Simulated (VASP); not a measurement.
# CdSe (F-43m) in VASP: single point with PBE

Aim: the single point of CdSe with PBE.

Everything below comes from runs of VASP 6.6.1. Logs are shortened: lines on timing, memory, paths and dates and some standing lists are left out, and cuts for length are marked.

### 1 The cell of the first run

The structure is cubic, space group F-43m (No. 216). Conventional cell: a = 6.136 Å, b = 6.136 Å, c = 6.136 Å, α = 90.00°, β = 90.00°, γ = 90.00°. Within 3.5 Å of Cd (site symmetry -43m) lie 4 Se at 2.66 Å. Within 3.5 Å of Se (site symmetry -43m) lie 4 Cd at 2.66 Å.

### 2 Single point, PBE

INCAR

```
ALGO = Normal
EDIFF = 1E-6
ENCUT = 500
GGA = PE
GGA_COMPAT = False
ISIF = 2
ISMEAR = 0
LASPH = True
LCHARG = False
LREAL = False
LWAVE = False
NBANDS = 16
NELM = 120
PREC = Accurate
SIGMA = 0.01
```

KPOINTS

```
k-points
0
Gamma
  8 8 8
```

POSCAR

```
CdSe
1.0
    0.0000000000      3.0677809647      3.0677809647
    3.0677809647      0.0000000000      3.0677809647
    3.0677809647      3.0677809647      0.0000000000
Cd Se
1 1
Direct
    0.0000000000      0.0000000000      0.0000000000
    0.2500000000      0.2500000000      0.2500000000
```

Potentials or basis: VASP PAW PBE potentials, release 64 (Cd, Se).

The run is started by

```sh
> cat potpaw_PBE.64/Cd/POTCAR potpaw_PBE.64/Se/POTCAR > POTCAR
> mpirun -np 1 vasp_std > vasp.out
```

OUTCAR:

```text
EDIFF = 1E-6
   ENCUT = 500
   GGA = PE
   ISIF = 2
   ISMEAR = 0
   LASPH = True
   LREAL = False
   NELM = 120
   PREC = Accurate

 ion  position               nearest neighbor table
   1  0.000  0.000  0.000-   2 2.66   2 2.66   2 2.66   2 2.66
   2  0.250  0.250  0.250-   1 2.66   1 2.66   1 2.66   1 2.66

  LATTYP: Found a face centered cubic cell.
 ALAT       =     6.1355619294

  Lattice vectors:

 A1 = (   0.0000000000,   3.0677809647,   3.0677809647)
 A2 = (   3.0677809647,   0.0000000000,   3.0677809647)
 A3 = (   3.0677809647,   3.0677809647,   0.0000000000)

Analysis of symmetry for initial positions (statically):
=====================================================================
 Subroutine PRICEL returns:
 Original cell was already a primitive cell.

 Routine SETGRP: Setting up the symmetry group for a
 face centered cubic supercell.

 Subroutine GETGRP returns: Found 24 space group operations
 (whereof 24 operations were pure point group operations)
 out of a pool of 48 trial point group operations.

The static configuration has the point symmetry T_d .

Analysis of symmetry for dynamics (positions and initial velocities):
=====================================================================
 Subroutine PRICEL returns:
 Original cell was already a primitive cell.

 Routine SETGRP: Setting up the symmetry group for a
 face centered cubic supercell.

 Subroutine GETGRP returns: Found 24 space group operations
 (whereof 24 operations were pure point group operations)
 out of a pool of 48 trial point group operations.

The dynamic configuration has the point symmetry T_d .

 Subroutine INISYM returns: Found 24 space group operations
 (whereof 24 operations are pure point group operations),
 and found     1 'primitive' translations

----------------------------------------------------------------------------------------

                                     Primitive cell

  volume of cell :      57.7435

  direct lattice vectors                    reciprocal lattice vectors
     0.000000000  3.067780965  3.067780965    -0.162984257  0.162984257  0.162984257
     3.067780965  0.000000000  3.067780965     0.162984257 -0.162984257  0.162984257
     3.067780965  3.067780965  0.000000000     0.162984257  0.162984257 -0.162984257

  length of vectors
     4.338497447  4.338497447  4.338497447     0.282297013  0.282297013  0.282297013

[... 79 lines left out ...]
   NELM   =    120;   NELMIN=  2; NELMDL= -5     # of ELM steps
   EDIFF  = 0.1E-05   stopping-criterion for ELM
   LREAL  =      F    real-space projection
   EDIFFG = 0.1E-04   stopping-criterion for IOM
   NSW    =      0    number of steps for IOM
   IBRION =     -1    ionic relax: 0-MD 1-quasi-New 2-CG
   NFREE  =      0    steps in history (QN), initial steepest desc. (CG)
   ISIF   =      2    stress and relaxation
   ISYM   =      2    0-nonsym 1-usesym 2-fastsym
   POTIM  = 0.5000    time-step for ionic-motion
   TEBEG  =    0.0;   TEEND  =   0.0 temperature during run
   PSTRESS=    0.0 pullay stress
   NELECT =      18.0000    total number of electrons
   NUPDOWN=      -1.0000    fix difference up-down
   EMIN   =  10.00;   EMAX   =-10.00  energy-range for DOS
   EFERMI =   0.00;   METHOD = LEGACY
   ISMEAR =     0;   SIGMA  =   0.01  broadening in eV -4-tet -1-fermi 0-gaus
   EFERMI_NEDOS =   21; number of points for ismear=-14 and -15
   IALGO  =     38    algorithm
   IMIX   =      4    mixing-type and parameters
     AMIX     =   0.40;   BMIX     =  1.00
     AMIX_MAG =   1.60;   BMIX_MAG =  1.00
  volume/ion in A,a.u.               =      28.87       194.84
  Fermi-wavevector in a.u.,A,eV,Ry     =   1.110021  2.097636 16.764382  1.232147
  Thomas-Fermi vector in A             =   2.246568
   LORBIT       =      0    0 simple, 1 ext, 2 COOP (PROOUT), +10 PAW based schemes
   GGA     = PE    functional components
   LHFCALC =     F    Hartree Fock is set to
   AEXX    =    0.0000 exact exchange contribution
   IVDW    =     0    specifies the selected vdW correction
   LEPSILON=     F    determine dielectric tensor
   LRPA    =     F    only Hartree local field effects (RPA)
 non-spin polarized calculation
 Gauss-broadening in eV      SIGMA  =   0.01
  energy-cutoff  :      500.00
  volume of cell :       57.74
 maximum number of plane-waves:      1480
   NGX = 15   NGY = 15   NGZ = 15

 number of electron      18.0000008 magnetization

 Free energy of the ion-electron system (eV)
  ---------------------------------------------------
  ext. energy  EPLUGINS =         0.00000000
  ---------------------------------------------------
  free energy    TOTEN  =        -5.48900292 eV

  energy without entropy =       -5.48900292  energy(sigma->0) =       -5.48900292

 E-fermi :   0.8492     XC(G=0):  -8.7675

 val. band max:        0.7375167475   @ k =   0.0000   0.0000   0.0000
 cond. band min:       1.2919888726   @ k =   0.0000   0.0000   0.0000
 fundamental gap:      0.5544721252
 Fermi energy:         0.8492235228

 k-point     1 :       0.0000    0.0000    0.0000
  band No.  band energies     occupation
      1     -11.7126      2.00000
      2      -7.1122      2.00000
      3      -7.1122      2.00000
      4      -7.1122      2.00000
      5      -6.7653      2.00000
      6      -6.7653      2.00000
[... 433 lines left out ...]
      3      -6.9682      2.00000
      4      -6.7827      2.00000
      5      -6.7499      2.00000
      6      -6.4087      2.00000
[... 8 lines left out ...]
     15      12.3431      0.00000
     16      13.2822      0.00000

 [... further k-points ...]

------------------------ aborting loop because EDIFF is reached ----------------------------------------

  FORCE on cell =-STRESS in cart. coord.  units (eV):
  Direction    XX          YY          ZZ          XY          YZ          ZX
  --------------------------------------------------------------------------------------
  -------------------------------------------------------------------------------------
  Total        0.6110419      0.6110419      0.6110419      0.0000000      0.0000000     -0.0000000
  in kB       16.9542476     16.9542476     16.9542476      0.0000000      0.0000000     -0.0000000
  external PRESSURE =      16.9542476 kB  Pullay stress =       0.0000000 kB

 VOLUME and BASIS-vectors are now :
 -----------------------------------------------------------------------------
  energy-cutoff  :      500.00
  volume of cell :       57.74
      direct lattice vectors                 reciprocal lattice vectors
     0.000000000  3.067780965  3.067780965    -0.162984257  0.162984257  0.162984257
     3.067780965  0.000000000  3.067780965     0.162984257 -0.162984257  0.162984257
     3.067780965  3.067780965  0.000000000     0.162984257  0.162984257 -0.162984257

 POSITION                                       TOTAL-FORCE (eV/Angst)
 -----------------------------------------------------------------------------------
      0.00000      0.00000      0.00000         0.000000      0.000000      0.000000
      1.53389      1.53389      1.53389        -0.000000     -0.000000     -0.000000
 -----------------------------------------------------------------------------------
    total drift:                                0.000000      0.000000      0.000000

  FREE ENERGIE OF THE ION-ELECTRON SYSTEM (eV)
  ---------------------------------------------------
  free  energy   TOTEN  =        -5.4890029233 eV

  energy  without entropy=       -5.4890029233  energy(sigma->0) =       -5.48900292
```

Wall time 29 s (1 thread of Intel Xeon 8259CL, shared host); peak memory 0.18 GiB.

Results:

```yaml
Free_energy: -5.4890 eV
Pressure: 1.7 GPa
Band_gap_on_the_k_mesh: 0.55 eV, direct
```
